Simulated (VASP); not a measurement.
# TaWSeS3 (an interface model) in VASP: single point with PBEsol+D3(BJ)

Aim: the single point of TaWSeS3 (an interface model) with PBEsol+D3(BJ).

Everything below comes from runs of VASP 6.6.1. Logs are shortened: lines on timing, memory, paths and dates and some standing lists are left out, and cuts for length are marked.

## Step 1: The cell of the first run

The cell holds layers of an interface, 6 atoms: a = 3.228 Å, b = 3.228 Å, c = 24.520 Å, α = 90.00°, β = 90.00°, γ = 120.00°.

## Step 2: Single point, PBEsol+D3(BJ)

Input file INCAR:

```
PREC = Accurate ; ENCUT = 400
EDIFF = 1E-6 ; ISMEAR = 0
SIGMA = 0.04 ; LREAL = False
LASPH = True ; NELM = 120
ALGO = Normal ; ISIF = 2
LWAVE = False ; LCHARG = False
LDIPOL = True ; IDIPOL = 3
DIPOL = 0.5 0.5 0.500 ; GGA = PS
IVDW = 12 ; NBANDS = 34
GGA_COMPAT = False ; NELMDL = -8
```

Input file KPOINTS:

```
Automatic mesh
0
Gamma
  12 12 1
```

Input file POSCAR:

```
TaWSeS3
1.0
    3.2277827232      0.0000000000      0.0000000000
   -1.6138913616      2.7953418362      0.0000000000
    0.0000000000      0.0000000000     24.5200000000
S Ta Se W
3 1 1 1
Direct
    0.6666666667      0.3333333333      0.3146499817
    0.6666666667      0.3333333333      0.4432044099
    0.0000000000      0.0000000000      0.6846885877
    0.3333333333      0.6666666667      0.3792494242
    0.0000000000      0.0000000000      0.5536718237
    0.3333333333      0.6666666667      0.6224966210
```

Potentials or basis: VASP PAW PBE potentials, release 64 (S, Ta_pv, Se, W_sv).

On the command line:

```
> cat potpaw_PBE.64/S/POTCAR potpaw_PBE.64/Ta_pv/POTCAR potpaw_PBE.64/Se/POTCAR potpaw_PBE.64/W_sv/POTCAR > POTCAR
> mpirun -np 1 vasp_std > vasp.out
```

OUTCAR:

```text
PREC = Accurate
   ENCUT = 400
   EDIFF = 1E-6
   ISMEAR = 0
   LREAL = False
   LASPH = True
   NELM = 120
   ISIF = 2
   GGA = PS
   IVDW = 12
   NELMDL = -8
 IVDW          = 12

 ion  position               nearest neighbor table
   1  0.667  0.333  0.315-   4 2.45   4 2.45   4 2.45
   2  0.667  0.333  0.443-   4 2.44   4 2.44   4 2.44
   3  0.000  0.000  0.685-   6 2.41   6 2.41   6 2.41
   4  0.333  0.667  0.379-   2 2.44   2 2.44   2 2.44   1 2.45   1 2.45   1 2.45
   5  0.000  0.000  0.554-   6 2.51   6 2.51   6 2.51
   6  0.333  0.667  0.622-   3 2.41   3 2.41   3 2.41   5 2.51   5 2.51   5 2.51

  LATTYP: Found a hexagonal cell.
 ALAT       =     3.2277827232
 C/A-ratio  =     7.5965460202

  Lattice vectors:

 A1 = (   3.2277827232,   0.0000000000,   0.0000000000)
 A2 = (  -1.6138913616,   2.7953418362,   0.0000000000)
 A3 = (   0.0000000000,   0.0000000000,  24.5200000000)

Analysis of symmetry for initial positions (statically):
=====================================================================
 Subroutine PRICEL returns:
 Original cell was already a primitive cell.

 Routine SETGRP: Setting up the symmetry group for a
 hexagonal supercell.

 Subroutine GETGRP returns: Found  6 space group operations
 (whereof  6 operations were pure point group operations)
 out of a pool of 24 trial point group operations.

The static configuration has the point symmetry C_3v.

Analysis of symmetry for dynamics (positions and initial velocities):
=====================================================================
 Subroutine PRICEL returns:
 Original cell was already a primitive cell.

 Routine SETGRP: Setting up the symmetry group for a
 hexagonal supercell.

 Subroutine GETGRP returns: Found  6 space group operations
 (whereof  6 operations were pure point group operations)
 out of a pool of 24 trial point group operations.

The dynamic configuration has the point symmetry C_3v.

 Subroutine INISYM returns: Found  6 space group operations
 (whereof  6 operations are pure point group operations),
 and found     1 'primitive' translations

----------------------------------------------------------------------------------------

                                     Primitive cell

  volume of cell :     221.2380

  direct lattice vectors                    reciprocal lattice vectors
     3.227782723  0.000000000  0.000000000     0.309810197  0.178869000  0.000000000
    -1.613891362  2.795341836  0.000000000     0.000000000  0.357738001  0.000000000
     0.000000000  0.000000000 24.520000000     0.000000000  0.000000000  0.040783034

  length of vectors
     3.227782723  3.227782723 24.520000000     0.357738001  0.357738001  0.040783034

  position of ions in fractional coordinates (direct lattice)
     0.666666667  0.333333333  0.314649982
     0.666666667  0.333333333  0.443204410
     0.000000000  0.000000000  0.684688588
     0.333333333  0.666666667  0.379249424
     0.000000000  0.000000000  0.553671824
     0.333333333  0.666666667  0.622496621

  ion indices of the primitive-cell ions
   primitive index   ion index
                 1           1
                 2           2
                 3           3
                 4           4
                 5           5
                 6           6

----------------------------------------------------------------------------------------

 KPOINTS: Automatic mesh

Automatic generation of k-mesh.
 Grid dimensions read from file:
 generate k-points for:   12   12    1

 Generating k-lattice:

  Cartesian coordinates                     Fractional coordinates (reciprocal lattice)
     0.025817516  0.014905750  0.000000000     0.083333333  0.000000000  0.000000000
     0.000000000  0.029811500  0.000000000     0.000000000  0.083333333  0.000000000
     0.000000000  0.000000000  0.040783034     0.000000000  0.000000000  1.000000000

  Length of vectors
     0.029811500  0.029811500  0.040783034

  Shift w.r.t. Gamma in fractional coordinates (k-lattice)
     0.000000000  0.000000000  0.000000000

 Subroutine IBZKPT returns following result:
 ===========================================

 Found     19 irreducible k-points:

 Following reciprocal coordinates:
            Coordinates               Weight
  0.000000  0.000000  0.000000      1.000000
  0.083333  0.000000  0.000000      6.000000
  0.166667 -0.000000  0.000000      6.000000
  0.250000  0.000000  0.000000      6.000000
  0.333333 -0.000000  0.000000      6.000000
  0.416667 -0.000000  0.000000      6.000000
[... 11 lines left out ...]
  0.333333  0.250000  0.000000     12.000000
  0.333333  0.333333  0.000000      2.000000
   k-points           NKPTS =     19   k-points in BZ     NKDIM =     19   number of bands    NBANDS=     34
   number of dos      NEDOS =    301   number of ions     NIONS =      6
   total plane-waves  NPLWV =  92160
   dimension x,y,z NGX =    24 NGY =   24 NGZ =  160
   dimension x,y,z NGXF=    48 NGYF=   48 NGZF=  320
   ions per type =               3   1   1   1
   NGX,Y,Z   is equivalent  to a cutoff of  12.36, 12.36, 10.85 a.u.
   NGXF,Y,Z  is equivalent  to a cutoff of  24.72, 24.72, 21.70 a.u.
 SYSTEM =  unknown system
   PREC   = accura    normal or accurate (medium, high low for compatibility)
   ISTART =      0    job   : 0-new  1-cont  2-samecut
   ICHARG =      2    charge: 1-file 2-atom 10-const
   ISPIN  =      1    spin polarized calculation?
   LNONCOLLINEAR =      F non collinear calculations
   LSORBIT =      F    spin-orbit coupling
   LASPH  =      T    aspherical Exc in radial PAW
   ENCUT  =  400.0 eV  29.40 Ry    5.42 a.u.   5.26  5.26 39.99*2*pi/ulx,y,z
   NELM   =    120;   NELMIN=  2; NELMDL= -8     # of ELM steps
   EDIFF  = 0.1E-05   stopping-criterion for ELM
   LREAL  =      F    real-space projection
   EDIFFG = 0.1E-04   stopping-criterion for IOM
   NSW    =      0    number of steps for IOM
   IBRION =     -1    ionic relax: 0-MD 1-quasi-New 2-CG
   NFREE  =      0    steps in history (QN), initial steepest desc. (CG)
   ISIF   =      2    stress and relaxation
   ISYM   =      2    0-nonsym 1-usesym 2-fastsym
   POTIM  = 0.5000    time-step for ionic-motion
   TEBEG  =    0.0;   TEEND  =   0.0 temperature during run
   PSTRESS=    0.0 pullay stress
   NELECT =      49.0000    total number of electrons
   NUPDOWN=      -1.0000    fix difference up-down
   EMIN   =  10.00;   EMAX   =-10.00  energy-range for DOS
   EFERMI =   0.00;   METHOD = LEGACY
   ISMEAR =     0;   SIGMA  =   0.04  broadening in eV -4-tet -1-fermi 0-gaus
   EFERMI_NEDOS =   21; number of points for ismear=-14 and -15
   IALGO  =     38    algorithm
   IMIX   =      4    mixing-type and parameters
     AMIX     =   0.40;   BMIX     =  1.00
     AMIX_MAG =   1.60;   BMIX_MAG =  1.00
  volume/ion in A,a.u.               =      36.87       248.83
  Fermi-wavevector in a.u.,A,eV,Ry     =   0.990498  1.871770 13.348491  0.981086
  Thomas-Fermi vector in A             =   2.122173
   LORBIT       =      0    0 simple, 1 ext, 2 COOP (PROOUT), +10 PAW based schemes
   GGA     = PS    functional components
   LHFCALC =     F    Hartree Fock is set to
   AEXX    =    0.0000 exact exchange contribution
   IVDW    =    12    specifies the selected vdW correction
   LEPSILON=     F    determine dielectric tensor
   LRPA    =     F    only Hartree local field effects (RPA)
 non-spin polarized calculation
 Gauss-broadening in eV      SIGMA  =   0.04
  energy-cutoff  :      400.00
  volume of cell :      221.24
 maximum number of plane-waves:      4042
 NGX is ok and might be reduce to    24
   NGX = 11   NGY = 11   NGZ = 79

 dipolmoment           0.000000      0.000000      1.028626 electrons x Angstroem

 number of electron      49.0000010 magnetization

 dipolmoment           0.000000      0.000000     -0.011750 electrons x Angstroem

 Free energy of the ion-electron system (eV)
  ---------------------------------------------------
  ext. energy  EPLUGINS =         0.00000000
  ---------------------------------------------------
  free energy    TOTEN  =       -48.76834894 eV

  energy without entropy =      -48.76690861  energy(sigma->0) =      -48.76762877

 E-fermi :  -0.0453     XC(G=0):  -5.8558

 val. band max:       -0.0857793784   @ k =   0.2500   0.0000   0.0000
 cond. band min:      -0.0452089911   @ k =   0.0000   0.0000   0.0000
 fundamental gap:      0.0405703873
 Fermi energy:        -0.0453405932

 k-point     1 :       0.0000    0.0000    0.0000
  band No.  band energies     occupation
      1     -73.9988      2.00000
      2     -38.2582      2.00000
      3     -38.1103      2.00000
      4     -38.1103      2.00000
      5     -34.2633      2.00000
      6     -34.0738      2.00000
[... 26 lines left out ...]
     33       3.5609      0.00000
     34       5.0342      0.00000

 k-point     2 :       0.0833    0.0000    0.0000
  band No.  band energies     occupation
      1     -73.9978      2.00000
      2     -38.2546      2.00000
      3     -38.1302      2.00000
      4     -38.1149      2.00000
      5     -34.2577      2.00000
      6     -34.1033      2.00000
[... 26 lines left out ...]
     33       3.7756      0.00000
     34       5.4317      0.00000

 k-point     3 :       0.1667   -0.0000    0.0000
  band No.  band energies     occupation
      1     -73.9953      2.00000
      2     -38.2445      2.00000
      3     -38.1842      2.00000
      4     -38.1276      2.00000
      5     -34.2423      2.00000
      6     -34.1830      2.00000
[... 26 lines left out ...]
     33       4.3046      0.00000
     34       5.9047      0.00000

 k-point     4 :       0.2500    0.0000    0.0000
  band No.  band energies     occupation
      1     -73.9918      2.00000
      2     -38.2572      2.00000
      3     -38.2306      2.00000
      4     -38.1448      2.00000
      5     -34.2899      2.00000
      6     -34.2210      2.00000
[... 26 lines left out ...]
     33       4.8700      0.00000
     34       6.4280      0.00000

 k-point     5 :       0.3333   -0.0000    0.0000
  band No.  band energies     occupation
      1     -73.9884      2.00000
      2     -38.3292      2.00000
      3     -38.2168      2.00000
      4     -38.1619      2.00000
      5     -34.3947      2.00000
      6     -34.1997      2.00000
[... 436 lines left out ...]
 k-point    17 :       0.2500    0.2500    0.0000
  band No.  band energies     occupation
      1     -73.9849      2.00000
      2     -38.3470      2.00000
      3     -38.2338      2.00000
      4     -38.2029      2.00000
      5     -34.4199      2.00000
      6     -34.2532      2.00000
[... 26 lines left out ...]
     33       5.7581      0.00000
     34       6.5641      0.00000

 k-point    18 :       0.3333    0.2500    0.0000
  band No.  band energies     occupation
      1     -73.9836      2.00000
      2     -38.3506      2.00000
      3     -38.2629      2.00000
      4     -38.1978      2.00000
      5     -34.4249      2.00000
      6     -34.2955      2.00000
[... 26 lines left out ...]
     33       5.7316      0.00000
     34       6.3423      0.00000

 k-point    19 :       0.3333    0.3333    0.0000
  band No.  band energies     occupation
      1     -73.9832      2.00000
      2     -38.3281      2.00000
      3     -38.2975      2.00000
      4     -38.1960      2.00000
      5     -34.3929      2.00000
      6     -34.3453      2.00000
[... 26 lines left out ...]
     33       5.6450      0.00000
     34       6.4152      0.00000

------------------------ aborting loop because EDIFF is reached ----------------------------------------

 vacuum level on the upper side and lower side of the slab       (xc-potential included)        -0.225         0.097

 Edisp (eV)   -2.03713

 E8    (eV) :    -1.3714

  FORCE on cell =-STRESS in cart. coord.  units (eV):
  Direction    XX          YY          ZZ          XY          YZ          ZX
  --------------------------------------------------------------------------------------
  -------------------------------------------------------------------------------------
  Total      -0.01551    -0.01551     0.17150    -0.00000    -0.00000     0.00000
  in kB      -0.11233    -0.11233     1.24195    -0.00000    -0.00000     0.00000
  external pressure =        0.34 kB  Pullay stress =        0.00 kB

 VOLUME and BASIS-vectors are now :
 -----------------------------------------------------------------------------
  energy-cutoff  :      400.00
  volume of cell :      221.24
      direct lattice vectors                 reciprocal lattice vectors
     3.227782723  0.000000000  0.000000000     0.309810197  0.178869000  0.000000000
    -1.613891362  2.795341836  0.000000000     0.000000000  0.357738001  0.000000000
     0.000000000  0.000000000 24.520000000     0.000000000  0.000000000  0.040783034

 POSITION                                       TOTAL-FORCE (eV/Angst)
 -----------------------------------------------------------------------------------
      1.61389      0.93178      7.71522        -0.000000      0.000000     -0.028340
      1.61389      0.93178     10.86737        -0.000000      0.000000      0.020956
      0.00000      0.00000     16.78856        -0.000000      0.000000      0.025929
     -0.00000      1.86356      9.29920        -0.000000      0.000000      0.003365
      0.00000      0.00000     13.57603         0.000000     -0.000000     -0.059311
     -0.00000      1.86356     15.26362         0.000000     -0.000000      0.037402
 -----------------------------------------------------------------------------------
    total drift:                               -0.000000     -0.000000     -0.000138

  FREE ENERGIE OF THE ION-ELECTRON SYSTEM (eV)
  ---------------------------------------------------
  free  energy   TOTEN  =       -50.8054813466 eV

  energy  without entropy=      -50.8040410224  energy(sigma->0) =      -50.80476118

 vacuum level on the upper side and lower side of the slab         5.637         5.954
```

It took 2.9 min on 1 thread of Intel Xeon 8481C, shared host; peak memory 0.37 GiB.

Results:

| Item | Value |
| --- | --- |
| Free energy | -50.8055 eV |
| Largest force | 0.059 eV/Å |
| Band gap on the k mesh | zero (an odd number of electrons rules out a gap without spin polarisation) |
| Dispersion energy per atom | -0.340 eV |

Forces in eV/Å, atoms in the order of the input:
```
S    0.000  0.000 -0.028
S    0.000  0.000  0.021
S    0.000  0.000  0.026
Ta   0.000  0.000  0.003
Se   0.000  0.000 -0.059
W    0.000  0.000  0.037
```

Levels at points of the mesh, in eV from the Fermi level:
```csv
k point,band 22,band 23,band 24,band 25,band 26,band 27
"(0.00, 0.00, 0.00)",-1.04,-1.03,0.00,1.21,2.92,2.92
"(0.50, 0.00, 0.00)",-1.17,-0.92,-0.91,-0.28,2.65,2.99
```

Caveat: the PAW data sets were made with another functional, which shifts forces and pressure a little; spin-orbit coupling is left out, which moves the levels of the heavy elements; an odd number of electrons without spin polarisation forces a metal; a magnetic or distorted state may lie lower.

The gap in the log of VASP goes by the Fermi energy; the results here count the filled bands.